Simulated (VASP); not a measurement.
Runs of VASP 6.6.1 on Cr. The structure is that of space group P6_3/mmc (No. 194), or close to it. The cells are those of the table. This isn't the form of Cr at room conditions, which is bcc.

```tsv
cell	gap on the mesh (eV)	pressure (GPa)
a = 2.499, b = 2.499, c = 4.579 Å, angles 90.0, 90.0, 120.0°, 2 atoms	none	-12.4
a = 2.387, b = 2.387, c = 4.308 Å, angles 90.0, 90.0, 120.0°, 2 atoms	none	(b)
a = 2.433, b = 2.433, c = 4.419 Å, angles 90.0, 90.0, 120.0°, 2 atoms	none	9.0
a = 2.363, b = 2.363, c = 4.252 Å, angles 90.0, 90.0, 120.0°, 2 atoms	none	43.0
a = 2.456, b = 2.456, c = 4.473 Å, angles 90.0, 90.0, 120.0°, 2 atoms	none	(a)
```

Alike in all rows: task single point; level r2SCAN; potentials or basis VASP PAW PBE potentials, release 64 (Cr_pv); no spin polarisation; k mesh 18 × 18 × 10; cutoff (eV) 520; smearing gaussian 0.1 eV.

Task: Fill in the values left out.

Result: (a) 0.7; (b) 29.8.

Caveats: the PAW data sets were made with another functional, which shifts forces and pressure a little; the run has no spin polarisation; the cell stands under pressure (at least some runs); the cell stands under tension (at least some runs).

A gap of «none» marks levels without a gap at the run's occupations.

Timing: 5 timed runs behind this (r2SCAN single point; inputs of 2 atoms) needed 4.2 to 6.3 min of wall time each (median 5.6 min), on one MPI rank of Intel Xeon 6975P-C (Granite Rapids). Launch command: `mpirun -np 1 vasp_std > vasp.out`. The hosts were shared with other jobs, which can slow a run.
